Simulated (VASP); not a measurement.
Crystal: SnBrCl3.

```xyz
5
Lattice="4.8173 0.0000 0.0000 0.0000 4.8173 0.0000 0.0000 0.0000 6.3424" Properties=species:S:1:pos:R:3 pbc="T T T"
Sn    2.4087    2.4087    4.4093
Br    0.0000    0.0000    6.1732
Cl    2.4087    0.0000    1.2385
Cl    0.0000    2.4087    1.2385
Cl    0.0000    0.0000    3.4826
```

The cell was generated, and may not be a known phase.

| Property | Result |
| --- | --- |
| Program | VASP 6.6.1 |
| Task | relaxation of cell and atoms |
| Functional | PBE |
| Potentials or basis | VASP PAW PBE potentials, release 64 (Sn_d, Br, Cl) |
| Cutoff | 600 eV |
| k mesh | 4 × 4 × 4 |
| Occupations | gaussian, width 0.1 eV |
| Spin | no spin polarisation |

At the start: pressure -0.1 GPa; volume 29.44 Å³/atom.

Question: How do energy, volume and symmetry change on relaxing?

Answer: Over 80 steps the energy falls by 887.8 meV/atom and the volume is 38.18 Å³/atom (+29.7 %); space group P4mm (No. 99, to 0.1 Å) before and after.

The path:
| step | energy change (eV) | largest force (eV/Å) | pressure (GPa) | volume (Å³) |
| --- | --- | --- | --- | --- |
| 1 | 0.0000 | 0.5574 | -0.14 | 147.18 |
| 3 | -0.1644 | 0.9476 | -0.51 | 145.03 |
| 5 | -0.4518 | 1.7400 | 1.94 | 135.49 |
| 7 | -0.6137 | 1.3011 | 0.26 | 138.41 |
| 9 | -0.9413 | 2.6917 | 3.27 | 134.91 |
| 11 | -0.9965 | 2.8598 | 4.41 | 134.11 |
| 13 | -1.0179 | 3.1591 | 5.64 | 133.39 |
| 15 | -1.0494 | 3.3308 | 6.08 | 133.44 |
| 17 | -1.1061 | 4.2318 | 8.46 | 133.67 |
| 19 | -1.3628 | 3.6744 | 8.20 | 136.82 |
| 21 | -1.7597 | 2.4357 | 8.87 | 151.58 |
| 23 | -2.8100 | 2.7004 | 2.51 | 179.61 |
| 25 | -3.1209 | 2.7750 | -0.99 | 214.45 |
| 27 | -3.4938 | 1.2788 | -0.06 | 220.42 |
| 29 | -3.9283 | 1.4676 | 0.18 | 225.98 |
| 31 | -4.2296 | 0.5985 | 0.49 | 239.40 |
| 33 | -4.2442 | 0.5035 | 0.30 | 241.03 |
| 35 | -4.2652 | 0.1882 | -0.29 | 246.59 |
| 37 | -4.2901 | 0.2107 | -0.20 | 241.98 |
| 39 | -4.2960 | 1.2616 | 0.11 | 221.79 |
| 41 | -4.3247 | 0.6428 | -0.07 | 230.85 |
| 43 | -4.3403 | 0.2324 | -0.38 | 225.07 |
| 45 | -4.3423 | 0.1808 | -0.30 | 225.23 |
| 47 | -4.3476 | 0.0857 | 0.08 | 219.62 |
| 49 | -4.3485 | 0.0919 | 0.01 | 220.48 |
| 51 | -4.3538 | 0.1025 | 0.01 | 218.70 |
| 53 | -4.3704 | 0.2005 | 0.07 | 211.47 |
| 55 | -4.3768 | 0.4598 | 0.28 | 201.41 |
| 57 | -4.3811 | 0.3107 | 0.17 | 200.31 |
| 59 | -4.3818 | 0.4391 | -0.20 | 195.85 |
| 61 | -4.3853 | 0.2080 | -0.04 | 197.87 |
| 63 | -4.3920 | 0.2169 | -0.09 | 197.27 |
| 65 | -4.4106 | 0.2512 | -0.30 | 194.88 |
| 67 | -4.4152 | 0.2764 | -0.46 | 193.08 |
| 69 | -4.4229 | 0.2250 | -0.07 | 189.59 |
| 71 | -4.4249 | 0.1944 | 0.01 | 188.64 |
| 73 | -4.4285 | 0.0705 | 0.13 | 187.00 |
| 75 | -4.4350 | 0.1586 | -0.05 | 189.02 |
| 77 | -4.4367 | 0.2332 | -0.19 | 190.75 |
| 79 | -4.4388 | 0.0433 | -0.06 | 190.87 |
| 80 | -4.4388 | 0.0183 | -0.04 | 190.88 |

Final structure:
```cif
data_structure
_symmetry_space_group_name_H-M 'P 1'
_symmetry_Int_Tables_number 1
_cell_length_a 4.8901
_cell_length_b 4.8901
_cell_length_c 7.9823
_cell_angle_alpha 90.000
_cell_angle_beta 90.000
_cell_angle_gamma 90.000
_cell_volume 190.88
loop_
_atom_site_label
_atom_site_type_symbol
_atom_site_fract_x
_atom_site_fract_y
_atom_site_fract_z
_atom_site_occupancy
Sn1 Sn 0.50000 0.50000 0.44099 1
Br1 Br 0.00000 0.00000 0.92669 1
Cl1 Cl 0.50000 0.00000 0.29316 1
Cl2 Cl 0.00000 0.50000 0.29316 1
Cl3 Cl 0.00000 0.00000 0.65421 1
```

Caveat: the volume moved by over 15 % at a fixed basis, so the end points are rough; this functional lacks dispersion, which binds layers or chains, so the pressure and a relaxed spacing across them are unreliable.

Run time: the PBE cell relaxation behind this (5 atoms in its input) took 65 min on one MPI rank of Intel Xeon Platinum 8488C (Sapphire Rapids). The command was `mpirun -np 1 vasp_std > vasp.out`. The host was shared with other jobs.
